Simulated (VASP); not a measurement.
Write the native input for VASP 6.6.1 that does the following.

- Task: single point
- Functional: PBEsol
- Dispersion: D4
- Potentials or basis: VASP PAW PBE potentials, release 64 (P)
- Cutoff: 400 eV
- k mesh: 12 × 9 × 1
- Occupations: gaussian, width 0.04 eV
- Spin: no spin polarisation
- Dipole correction: yes
- Further INCAR settings: ALGO = Normal; EDIFF = 1e-06; NBANDS = 18; NELMDL = -8

The structure of P lies in POSCAR:

```
P
1.0
    3.1924730731      0.0000000000      0.0000000000
    0.0000000000      4.4501139807      0.0000000000
    0.0000000000      0.0000000000     31.6130587181
P
4
Direct
    0.5000000000      0.5789028106      0.5768220066
    0.0000000000      0.9210971894      0.5768220066
    0.0000000000      0.0825450651      0.6450885914
    0.5000000000      0.4174549349      0.6450885914
```

These files were run (other wordings do the same):

INCAR

```
  ALGO = Normal
  DIPOL = 0.5 0.5 0.611
  EDIFF = 1E-6
  ENCUT = 400
  GGA = PS
  GGA_COMPAT = F
  IDIPOL = 3
  ISIF = 2
  ISMEAR = 0
  IVDW = 13
  LASPH = T
  LCHARG = F
  LDIPOL = T
  LREAL = F
  LWAVE = F
  NBANDS = 18
  NELM = 120
  NELMDL = -8
  PREC = Accurate
  SIGMA = 0.04
```

KPOINTS

```
k-points
0
Gamma
  12 9 1
```

Potentials or basis: VASP PAW PBE potentials, release 64 (P).

Launch:

```bash
$ cat potpaw_PBE.64/P/POTCAR > POTCAR
$ mpirun -np 1 vasp_std > vasp.out
```

It gave:

The largest force is 0.413 eV/Å, the band gap on the k mesh is 0.41 eV (least direct gap 0.42 eV) and the dispersion energy per atom is -0.139 eV.

Caveat: the PAW data sets were made with another functional, which shifts forces and pressure a little.

Run time: 6.6 min on 1 thread of Intel Xeon 8481C (shared host), peak memory 0.46 GiB.
